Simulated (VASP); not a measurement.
Write the native input for VASP 6.6.1 that does the following.

| Item | Value |
| --- | --- |
| Task | single point |
| Functional | r2SCAN |
| Potentials or basis | VASP PAW PBE potentials, release 64 (Sn_d, O) |
| Cutoff | 520 eV |
| k mesh | 10 × 10 × 10 |
| Occupations | gaussian, width 0.01 eV |
| Spin | no spin polarisation |
| Dipole correction | no |
| Further INCAR settings | ALGO = Normal; EDIFF = 1e-06; NBANDS = 35 |

The system is SnO2.

```xyz
6
Lattice="-2.0001 2.0001 5.1237 2.0001 -2.0001 5.1237 2.0001 2.0001 -5.1237" Properties=species:S:1:pos:R:3 pbc="T T T"
Sn    0.0000    0.0000    0.0000
Sn    0.0000    2.0001    2.5618
O     0.0000    2.0001    0.4767
O     0.0000    0.0000    2.0851
O     0.0000    2.0001    4.6469
O     0.0000    0.0000    8.1623
```

These files were run (other wordings do the same):

POSCAR

```
SnO2
1.0
   -2.0000686112      2.0000686112      5.1236788559
    2.0000686112     -2.0000686112      5.1236788559
    2.0000686112      2.0000686112     -5.1236788559
Sn O
2 4
Direct
    0.0000000000      0.0000000000      0.0000000000
    0.7500000000      0.2500000000      0.5000000000
    0.5465225900      0.0465225900      0.5000000000
    0.2034774100      0.2034774100      0.0000000000
    0.9534774100      0.4534774100      0.5000000000
    0.7965225900      0.7965225900      0.0000000000
```

INCAR.step1

```
SYSTEM = SnO2
PREC     = Accurate       ! precision mode
ENCUT    = 520            ! plane-wave cutoff, eV
ISMEAR   = 0              ! smearing method
SIGMA    = 0.01           ! smearing width, eV
LREAL    = .False.        ! projectors in reciprocal space
LASPH    = .True.         ! aspherical terms in the spheres
NELM     = 80             ! most SCF steps
NBANDS   = 35             ! bands
GGA      = PE             ! functional
ALGO     = Normal         ! electronic algorithm
EDIFF    = 1E-4           ! SCF threshold, eV
LWAVE    = .True.         ! write WAVECAR
LCHARG   = .False.        ! write CHGCAR
```

INCAR.step2

```
SYSTEM = SnO2
PREC     = Accurate       ! precision mode
ENCUT    = 520            ! plane-wave cutoff, eV
EDIFF    = 1E-6           ! SCF threshold, eV
ISMEAR   = 0              ! smearing method
SIGMA    = 0.01           ! smearing width, eV
LREAL    = .False.        ! projectors in reciprocal space
LASPH    = .True.         ! aspherical terms in the spheres
NELM     = 80             ! most SCF steps
ALGO     = Normal         ! electronic algorithm
ISIF     = 2              ! what is computed and relaxed
LWAVE    = .False.        ! write WAVECAR
LCHARG   = .False.        ! write CHGCAR
METAGGA  = R2SCAN         ! meta-GGA
LMIXTAU  = .True.       
NBANDS   = 35             ! bands
ISTART   = 1
```

KPOINTS

```
regular mesh
0
Gamma
  10 10 10
  0 0 0
```

Potentials or basis: VASP PAW PBE potentials, release 64 (Sn_d, O).

Launch:

```console
$ cat potpaw_PBE.64/Sn_d/POTCAR potpaw_PBE.64/O/POTCAR > POTCAR
$ cp INCAR.step1 INCAR
$ mpirun -np 1 vasp_std > vasp.out
$ cp INCAR.step2 INCAR
$ mpirun -np 1 vasp_std > vasp.out
```

Results of the run:

- Pressure: 0.1 GPa
- Largest force: 0.010 eV/Å
- Band gap on the k mesh: 2.30 eV (least direct gap 2.70 eV)

Caveat: the PAW data sets were made with another functional, which shifts forces and pressure a little; spin-orbit coupling is left out, which moves the levels of the heavy elements.

It took 25 min on 1 thread of AMD EPYC 9R45 96-Core Processor (Zen 5), on a shared host, peak memory 0.46 GiB.
